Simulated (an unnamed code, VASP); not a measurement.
Two plane-wave programs on Ca

```
Ca
1.0
     3.98000    0.00000    0.00000
    -1.99000    3.44678    0.00000
     0.00000    0.00000    6.52000
Ca
2
Cartesian
  0.0000 2.2979 1.6300
  1.9900 1.1489 4.8900
```

Alike in both runs: task relaxation of cell and atoms; functional r2SCAN; k mesh 12 × 12 × 8; occupations gaussian, width 0.1 eV; no spin polarisation.

```csv
,VASP,unnamed code
version,VASP 6.6.1,unnamed code
potentials or method,"VASP PAW PBE potentials, release 64 (Ca_sv)","scalar-relativistic, plane waves, PAW"
plane-wave cutoff (eV),600,500
valence electrons in the cell,20,20
```

The unnamed code gave:

```
gap on the k mesh at the Fermi level, each at its own relaxed structure (eV)  : none
relaxed volume (Å³/atom)                                                      : 43.38
relaxed length of the cell vector where the two differ most in proportion (Å) : 6.457
```

Task: What did VASP give for the same quantities?

Result: gap on the k mesh at the Fermi level, each at its own relaxed structure (eV): none; relaxed volume (Å³/atom): 43.57; relaxed length of the cell vector where the two differ most in proportion (Å): 6.468.

VASP's potentials were made for PBE, not for r2SCAN. A gap of «none» marks a metal or a gap that the smearing closes.

Time and hardware:

- unnamed code: 39 s of wall time on 1 thread of a virtual AMD Turin (Zen 5), started by `dft run input.yaml --threads 1 --pin off --max-ram 2560MiB --backend cpu --events-out ev --progress --plain --runs-dir out`.

Each run was timed once on a shared host, so it is rough. The unnamed code's time covers its whole relaxation, of 4 steps. The unnamed code was a development build.
